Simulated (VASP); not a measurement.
# ZnSe (zinc blende type) (F-43m) in VASP: a series of runs

ZnSe (zinc blende type) is run at these levels: HSE06; tasks: single point.

All numbers are computed with VASP 6.6.1; they aren't measurements. Logs are shortened: lines on timing, memory, paths and dates and some standing lists are left out, and cuts for length are marked.

**1. The cell of the first run**

Symmetry: F-43m, No. 216, cubic system. The conventional cell has a = 5.759 Å, b = 5.759 Å, c = 5.759 Å, α = 90.00°, β = 90.00°, γ = 90.00°. Within 3.3 Å of Zn (site symmetry -43m) lie 4 Se at 2.49 Å. Within 3.3 Å of Se (site symmetry -43m) lie 4 Zn at 2.49 Å.

**2. Single point, HSE06**

The input, POSCAR:

```
ZnSe
1.0
    0.0000000000      2.8795349538      2.8795349538
    2.8795349538      0.0000000000      2.8795349538
    2.8795349538      2.8795349538      0.0000000000
Zn Se
1 1
Direct
    0.0000000000      0.0000000000      0.0000000000
    0.2500000000      0.2500000000      0.2500000000
```

The input, INCAR.step1:

```
SYSTEM = ZnSe
PREC = Accurate ; ENCUT = 520
EDIFF = 1E-5 ; ISMEAR = -1
SIGMA = 0.05 ; LREAL = .FALSE.
LASPH = .TRUE. ; NELM = 80
ALGO = Normal ; ISIF = 2
LWAVE = .TRUE. ; LCHARG = .FALSE.
GGA = PE ; NBANDS = 16
```

The input, INCAR.step2:

```
SYSTEM = ZnSe
PREC = Accurate ; ENCUT = 520
EDIFF = 1E-6 ; ISMEAR = -1
SIGMA = 0.05 ; LREAL = .FALSE.
LASPH = .TRUE. ; NELM = 80
ALGO = Normal ; ISIF = 2
LWAVE = .FALSE. ; LCHARG = .FALSE.
GGA = PE ; LHFCALC = .TRUE.
HFSCREEN = 0.2079 ; PRECFOCK = Normal
ISTART = 1 ; NBANDS = 16
```

The input, KPOINTS:

```
Automatic mesh
0
G
  4 4 4
  0 0 0
```

Potentials or basis: VASP PAW PBE potentials, release 64 (Zn, Se).

On the command line:

```bash
$ cat potpaw_PBE.64/Zn/POTCAR potpaw_PBE.64/Se/POTCAR > POTCAR
$ cp INCAR.step1 INCAR
$ mpirun -np 1 vasp_std > vasp.out
$ cp INCAR.step2 INCAR
$ mpirun -np 1 vasp_std > vasp.out
```

OUTCAR:

```text
SYSTEM = ZnSe
   PREC = Accurate
   ENCUT = 520
   EDIFF = 1E-6
   ISMEAR = -1
   LREAL = .FALSE.
   LASPH = .TRUE.
   NELM = 80
   ISIF = 2
   GGA = PE
   LHFCALC = .TRUE.
   HFSCREEN = 0.2079
   PRECFOCK = Normal
   ISTART = 1

 ion  position               nearest neighbor table
   1  0.000  0.000  0.000-   2 2.49   2 2.49   2 2.49   2 2.49
   2  0.250  0.250  0.250-   1 2.49   1 2.49   1 2.49   1 2.49

  LATTYP: Found a face centered cubic cell.
 ALAT       =     5.7590699076

  Lattice vectors:

 A1 = (   0.0000000000,   2.8795349538,   2.8795349538)
 A2 = (   2.8795349538,   0.0000000000,   2.8795349538)
 A3 = (   2.8795349538,   2.8795349538,   0.0000000000)

Analysis of symmetry for initial positions (statically):
=====================================================================
 Subroutine PRICEL returns:
 Original cell was already a primitive cell.

 Routine SETGRP: Setting up the symmetry group for a
 face centered cubic supercell.

 Subroutine GETGRP returns: Found 24 space group operations
 (whereof 24 operations were pure point group operations)
 out of a pool of 48 trial point group operations.

The static configuration has the point symmetry T_d .

Analysis of symmetry for dynamics (positions and initial velocities):
=====================================================================
 Subroutine PRICEL returns:
 Original cell was already a primitive cell.

 Routine SETGRP: Setting up the symmetry group for a
 face centered cubic supercell.

 Subroutine GETGRP returns: Found 24 space group operations
 (whereof 24 operations were pure point group operations)
 out of a pool of 48 trial point group operations.

The dynamic configuration has the point symmetry T_d .

 Subroutine INISYM returns: Found 24 space group operations
 (whereof 24 operations are pure point group operations),
 and found     1 'primitive' translations

----------------------------------------------------------------------------------------

                                     Primitive cell

  volume of cell :      47.7526

  direct lattice vectors                    reciprocal lattice vectors
     0.000000000  2.879534954  2.879534954    -0.173639149  0.173639149  0.173639149
     2.879534954  0.000000000  2.879534954     0.173639149 -0.173639149  0.173639149
     2.879534954  2.879534954  0.000000000     0.173639149  0.173639149 -0.173639149

  length of vectors
     4.072277385  4.072277385  4.072277385     0.300751829  0.300751829  0.300751829

  position of ions in fractional coordinates (direct lattice)
     0.000000000  0.000000000  0.000000000
     0.250000000  0.250000000  0.250000000

  ion indices of the primitive-cell ions
   primitive index   ion index
                 1           1
                 2           2

----------------------------------------------------------------------------------------

 KPOINTS: Automatic mesh

Automatic generation of k-mesh.
 Grid dimensions read from file:
 generate k-points for:    4    4    4

 Generating k-lattice:

  Cartesian coordinates                     Fractional coordinates (reciprocal lattice)
    -0.043409787  0.043409787  0.043409787     0.250000000  0.000000000  0.000000000
     0.043409787 -0.043409787  0.043409787     0.000000000  0.250000000  0.000000000
     0.043409787  0.043409787 -0.043409787     0.000000000  0.000000000  0.250000000

  Length of vectors
     0.075187957  0.075187957  0.075187957

  Shift w.r.t. Gamma in fractional coordinates (k-lattice)
     0.000000000  0.000000000  0.000000000

 Subroutine IBZKPT returns following result:
 ===========================================

 Found      8 irreducible k-points:

 Following reciprocal coordinates:
            Coordinates               Weight
  0.000000  0.000000  0.000000      1.000000
  0.250000  0.000000  0.000000      8.000000
  0.500000  0.000000  0.000000      4.000000
  0.250000  0.250000  0.000000      6.000000
  0.500000  0.250000  0.000000     24.000000
 -0.250000  0.250000  0.000000     12.000000
  0.500000  0.500000  0.000000      3.000000
 -0.250000  0.500000  0.250000      6.000000
   k-points           NKPTS =      8   k-points in BZ     NKDIM =     64   number of bands    NBANDS=     16
   number of dos      NEDOS =    301   number of ions     NIONS =      2
   total plane-waves  NPLWV =  27000
   dimension x,y,z NGX =    30 NGY =   30 NGZ =   30
   dimension x,y,z NGXF=    60 NGYF=   60 NGZF=   60
   ions per type =               1   1
   NGX,Y,Z   is equivalent  to a cutoff of  12.25, 12.25, 12.25 a.u.
   NGXF,Y,Z  is equivalent  to a cutoff of  24.49, 24.49, 24.49 a.u.
 SYSTEM =  ZnSe
   PREC   = accura    normal or accurate (medium, high low for compatibility)
   ISTART =      1    job   : 0-new  1-cont  2-samecut
   ICHARG =      0    charge: 1-file 2-atom 10-const
   ISPIN  =      1    spin polarized calculation?
   LNONCOLLINEAR =      F non collinear calculations
   LSORBIT =      F    spin-orbit coupling
   LASPH  =      T    aspherical Exc in radial PAW
   ENCUT  =  520.0 eV  38.22 Ry    6.18 a.u.   7.57  7.57  7.57*2*pi/ulx,y,z
   NELM   =     80;   NELMIN=  2; NELMDL=  0     # of ELM steps
   EDIFF  = 0.1E-05   stopping-criterion for ELM
   LREAL  =      F    real-space projection
   EDIFFG = 0.1E-04   stopping-criterion for IOM
   NSW    =      0    number of steps for IOM
   IBRION =     -1    ionic relax: 0-MD 1-quasi-New 2-CG
   NFREE  =      0    steps in history (QN), initial steepest desc. (CG)
   ISIF   =      2    stress and relaxation
   ISYM   =      3    0-nonsym 1-usesym 2-fastsym
   POTIM  = 0.5000    time-step for ionic-motion
   TEBEG  =    0.0;   TEEND  =   0.0 temperature during run
   PSTRESS=    0.0 pullay stress
   NELECT =      18.0000    total number of electrons
   NUPDOWN=      -1.0000    fix difference up-down
   EMIN   =  10.00;   EMAX   =-10.00  energy-range for DOS
   EFERMI =   0.00;   METHOD = LEGACY
   ISMEAR =    -1;   SIGMA  =   0.05  broadening in eV -4-tet -1-fermi 0-gaus
   EFERMI_NEDOS =   21; number of points for ismear=-14 and -15
   IALGO  =     38    algorithm
   IMIX   =      1    mixing-type and parameters
     AMIX     =   0.40;   BMIX     =  1.00
     AMIX_MAG =   1.60;   BMIX_MAG =  1.00
  volume/ion in A,a.u.               =      23.88       161.13
  Fermi-wavevector in a.u.,A,eV,Ry     =   1.182588  2.234766 19.027930  1.398513
  Thomas-Fermi vector in A             =   2.318839
   LORBIT       =      0    0 simple, 1 ext, 2 COOP (PROOUT), +10 PAW based schemes
   GGA     = PE    functional components
   LHFCALC =     T    Hartree Fock is set to
   PRECFOCK=normal    Normal, Fast or Accurate (Low or Medium for compatibility)
   ENCUT4O =  -1.0   cutoff for four orbital integrals eV
   NKREDX  =     1    reduce k-point grid by
   NKREDY  =     1    reduce k-point grid by
   NKREDZ  =     1    reduce k-point grid by
   AEXX    =    0.2500 exact exchange contribution
   HFSCREEN=    0.2079 screening length (either q_TF or 0.3 A-1)
   HFSCREENC=   0.2079 screening length for correlation (either q_TF or 0.3 A-1)
   ENCUTFOCK=  -1.0 apply spherical cutoff to Coloumb kernel
   IVDW    =     0    specifies the selected vdW correction
   LEPSILON=     F    determine dielectric tensor
   LRPA    =     F    only Hartree local field effects (RPA)
 non-spin polarized calculation
  energy-cutoff  :      520.00
  volume of cell :       47.75
 maximum number of plane-waves:      1304
  NGX = 24; NGY = 24; NGZ = 24

 number of electron      18.0000011 magnetization

 Free energy of the ion-electron system (eV)
  ---------------------------------------------------
  ext. energy  EPLUGINS =         0.00000000
  ---------------------------------------------------
  free energy    TOTEN  =        -7.37499820 eV

  energy without entropy =       -7.37499820  energy(sigma->0) =       -7.37499820

 E-fermi :   1.6652     XC(G=0):  -7.5565

 val. band max:        0.5826421100   @ k =   0.0000   0.0000   0.0000
 cond. band min:       2.7922406327   @ k =   0.0000   0.0000   0.0000
 fundamental gap:      2.2095985227
 Fermi energy:         1.6651571082

 k-point     1 :       0.0000    0.0000    0.0000
  band No.  band energies     occupation
      1     -13.4652      2.00000
      2      -7.4733      2.00000
      3      -7.4733      2.00000
      4      -7.4733      2.00000
      5      -7.1832      2.00000
      6      -7.1832      2.00000
[... 8 lines left out ...]
     15      13.1576      0.00000
     16      13.1576      0.00000

 k-point     2 :       0.2500    0.0000    0.0000
  band No.  band energies     occupation
      1     -13.1050      2.00000
      2      -7.4325      2.00000
      3      -7.4325      2.00000
      4      -7.3635      2.00000
      5      -7.1835      2.00000
      6      -7.1835      2.00000
[... 8 lines left out ...]
     15      12.1181      0.00000
     16      12.3888      0.00000

 k-point     3 :       0.5000    0.0000    0.0000
  band No.  band energies     occupation
      1     -12.6892      2.00000
      2      -7.4020      2.00000
      3      -7.4020      2.00000
      4      -7.1713      2.00000
      5      -7.1713      2.00000
      6      -7.0180      2.00000
[... 8 lines left out ...]
     15      14.8685      0.00000
     16      14.8685      0.00000

 k-point     4 :       0.2500    0.2500    0.0000
  band No.  band energies     occupation
      1     -12.9845      2.00000
      2      -7.4069      2.00000
      3      -7.3851      2.00000
      4      -7.3851      2.00000
      5      -7.1976      2.00000
      6      -7.1648      2.00000
[... 8 lines left out ...]
     15      14.0535      0.00000
     16      15.5129      0.00000

 k-point     5 :       0.5000    0.2500    0.0000
  band No.  band energies     occupation
      1     -12.5673      2.00000
      2      -7.3761      2.00000
      3      -7.3400      2.00000
      4      -7.2433      2.00000
      5      -7.1636      2.00000
      6      -7.0055      2.00000
[... 8 lines left out ...]
     15      15.0348      0.00000
     16      15.8150      0.00000

 k-point     6 :      -0.2500    0.2500    0.0000
  band No.  band energies     occupation
      1     -12.7067      2.00000
      2      -7.3851      2.00000
      3      -7.3806      2.00000
      4      -7.2137      2.00000
      5      -7.1927      2.00000
      6      -7.0978      2.00000
[... 8 lines left out ...]
     15      13.7440      0.00000
     16      15.7984      0.00000

 k-point     7 :       0.5000    0.5000    0.0000
  band No.  band energies     occupation
      1     -12.4297      2.00000
      2      -7.3519      2.00000
      3      -7.2807      2.00000
      4      -7.2807      2.00000
      5      -7.1464      2.00000
      6      -6.9755      2.00000
[... 8 lines left out ...]
     15      15.7189      0.00000
     16      16.1439      0.00000

 k-point     8 :      -0.2500    0.5000    0.2500
  band No.  band energies     occupation
      1     -12.4262      2.00000
      2      -7.3467      2.00000
      3      -7.3236      2.00000
      4      -7.2148      2.00000
      5      -7.1895      2.00000
      6      -6.8836      2.00000
[... 8 lines left out ...]
     15      15.5629      0.00000
     16      15.7399      0.00000

------------------------ aborting loop because EDIFF is reached ----------------------------------------

  FORCE on cell =-STRESS in cart. coord.  units (eV):
  Direction    XX          YY          ZZ          XY          YZ          ZX
  --------------------------------------------------------------------------------------
  -------------------------------------------------------------------------------------
  Total       -0.4562682     -0.4562682     -0.4562682      0.0000000      0.0000000     -0.0000000
  in kB      -15.3085388    -15.3085388    -15.3085388      0.0000000      0.0000000     -0.0000000
  external PRESSURE =     -15.3085388 kB  Pullay stress =       0.0000000 kB

 VOLUME and BASIS-vectors are now :
 -----------------------------------------------------------------------------
  energy-cutoff  :      520.00
  volume of cell :       47.75
      direct lattice vectors                 reciprocal lattice vectors
     0.000000000  2.879534954  2.879534954    -0.173639149  0.173639149  0.173639149
     2.879534954  0.000000000  2.879534954     0.173639149 -0.173639149  0.173639149
     2.879534954  2.879534954  0.000000000     0.173639149  0.173639149 -0.173639149

 POSITION                                       TOTAL-FORCE (eV/Angst)
 -----------------------------------------------------------------------------------
      0.00000      0.00000      0.00000        -0.000000     -0.000000     -0.000000
      1.43977      1.43977      1.43977         0.000000      0.000000      0.000000
 -----------------------------------------------------------------------------------
    total drift:                                0.000213      0.000187      0.000134

  FREE ENERGIE OF THE ION-ELECTRON SYSTEM (eV)
  ---------------------------------------------------
  free  energy   TOTEN  =        -7.3749981975 eV

  energy  without entropy=       -7.3749981974  energy(sigma->0) =       -7.37499820
```

Wall time 4.8 min (1 thread of Intel Xeon Platinum 8488C (Sapphire Rapids), shared host); peak memory 0.27 GiB.

Results:

```yaml
Free_energy: -7.3750 eV
Pressure: -1.5 GPa
Band_gap_on_the_k_mesh: 2.21 eV
```

Levels at points of the mesh, in eV from the valence-band top:
```
           k point  band 6  band 7  band 8  band 9  band 10  band 11  band 12  band 13
(0.00, 0.00, 0.00)   -7.77    0.00    0.00    0.00     2.21     6.94     6.94     6.94
(0.50, 0.00, 0.00)   -7.60   -5.21   -0.84   -0.84     3.55     7.49     7.49     9.60
(0.50, 0.50, 0.00)   -7.56   -4.88   -2.13   -2.13     3.96     4.49    11.79    12.45
```

Caveat: the k points lie up to 0.47 Å⁻¹ apart; the PAW data sets were made with another functional, which shifts forces and pressure a little.

**3. Single point, HSE06**

POSCAR is that of step 2.

The input, INCAR.step1:

```
ALGO = Normal ; EDIFF = 1E-5
ENCUT = 520 ; GGA = PE
ISIF = 2 ; ISMEAR = -1
LASPH = T ; LREAL = F
LWAVE = T ; NBANDS = 16
NELM = 60 ; PREC = Accurate
SIGMA = 0.05
```

The input, INCAR.step2:

```
ALGO = Normal ; EDIFF = 1E-6
ENCUT = 520 ; GGA = PE
HFSCREEN = 0.2079 ; ISIF = 2
ISMEAR = -1 ; ISTART = 1
LASPH = T ; LCHARG = T
LELF = T ; LHFCALC = T
LREAL = F ; LVHAR = T
LWAVE = F ; NBANDS = 16
NELM = 60 ; PREC = Accurate
PRECFOCK = Normal ; SIGMA = 0.05
```

The input, KPOINTS:

```
k-points
0
Gamma
  4 4 4
```

Potentials or basis: VASP PAW PBE potentials, release 64 (Zn, Se).

On the command line:

```bash
$ cat potpaw_PBE.64/Zn/POTCAR potpaw_PBE.64/Se/POTCAR > POTCAR
$ cp INCAR.step1 INCAR
$ mpirun -np 1 vasp_std > vasp.out
$ cp INCAR.step2 INCAR
$ mpirun -np 1 vasp_std > vasp.out
```

It took 5 min on 1 thread of Intel Xeon Platinum 8488C (Sapphire Rapids), shared host; peak memory 0.27 GiB.

The run converged. Its results:

```
Free energy            : -7.3750 eV
Pressure               : -1.5 GPa
Band gap on the k mesh : 2.21 eV
```

Levels at points of the mesh, in eV from the valence-band top:
```csv
k point,band 6,band 7,band 8,band 9,band 10,band 11,band 12,band 13
"(0.00, 0.00, 0.00)",-7.77,0.00,0.00,0.00,2.21,6.94,6.94,6.94
"(0.50, 0.00, 0.00)",-7.60,-5.21,-0.84,-0.84,3.55,7.49,7.49,9.60
"(0.50, 0.50, 0.00)",-7.56,-4.88,-2.13,-2.13,3.96,4.49,11.79,12.45
```

Caveat: the k points lie up to 0.47 Å⁻¹ apart; the PAW data sets were made with another functional, which shifts forces and pressure a little.
